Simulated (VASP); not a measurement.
Runs of VASP 6.6.1 on GaAs. The structure is that of space group P6_3mc (No. 186), or close to it. The cells are those of the table. 

| task | level | cell | k mesh | cutoff (eV) | grid for exact exchange (PRECFOCK) | exchange at q = 0 | share of exact exchange | screening parameter | gap on the mesh (eV) | pressure (GPa) |
| --- | --- | --- | --- | --- | --- | --- | --- | --- | --- | --- |
| band structure | PBE0 | a = 3.990, b = 3.990, c = 6.578 Å, angles 90.0, 90.0, 120.0°, 4 atoms | 6 × 6 × 3 | 520 | Fast | truncated | 0.25 | - | 1.98 | 0.5 |
| relaxation of cell and atoms | PBEsol | relaxed from a = 3.994, b = 3.994, c = 6.586 Å, angles 90.0, 90.0, 120.0°, 4 atoms | 12 × 12 × 5 | 600 | - | - | - | - | 0.43 | 0.1 |
| band structure | PBEsol | a = 3.990, b = 3.990, c = 6.578 Å, angles 90.0, 90.0, 120.0°, 4 atoms | 6 × 6 × 3 | 520 | - | - | - | - | 0.43 | 0.0 |
| relaxation of cell and atoms | PBEsol | relaxed from a = 3.990, b = 3.990, c = 6.578 Å, angles 90.0, 90.0, 120.0°, 4 atoms | 12 × 12 × 5 | 600 | - | - | - | - | 0.43 | 0.0 |
| band structure | HSE06 | a = 3.990, b = 3.990, c = 6.578 Å, angles 90.0, 90.0, 120.0°, 4 atoms | 6 × 6 × 3 | 520 | Fast | - | 0.25 | 0.2 1/Å | 1.39 | (a) |

Alike in all rows: potentials or basis VASP PAW PBE potentials, release 64 (Ga_d, As); no spin polarisation; smearing gaussian 0.03 eV.

**Question.** Fill in the values left out.

**Answer.** (a) 0.7.

Caveats: the PAW data sets were made with another functional, which shifts forces and pressure a little; an odd mesh through Γ misses points on the zone boundary, where band edges can lie (at least some runs); the relaxation stopped at its first step, so nothing moved (at least some runs).

A k mesh can miss the band edges, and the runs leave out spin-orbit coupling on As, Ga.

Wall time of the runs with 4 atoms in the input: PBEsol band structure, 16 s; PBEsol cell relaxation (2 runs), 38 to 73 s each; HSE06 band structure, 34 min; PBE0 band structure, 35 min. They ran on 4 MPI ranks of Intel Xeon Platinum 8259CL (Skylake/Cascade Lake). Launch command: `mpirun -np 4 vasp_std > vasp.out`. Each time covers all that its run computed. The hosts were shared, so the times are rough.
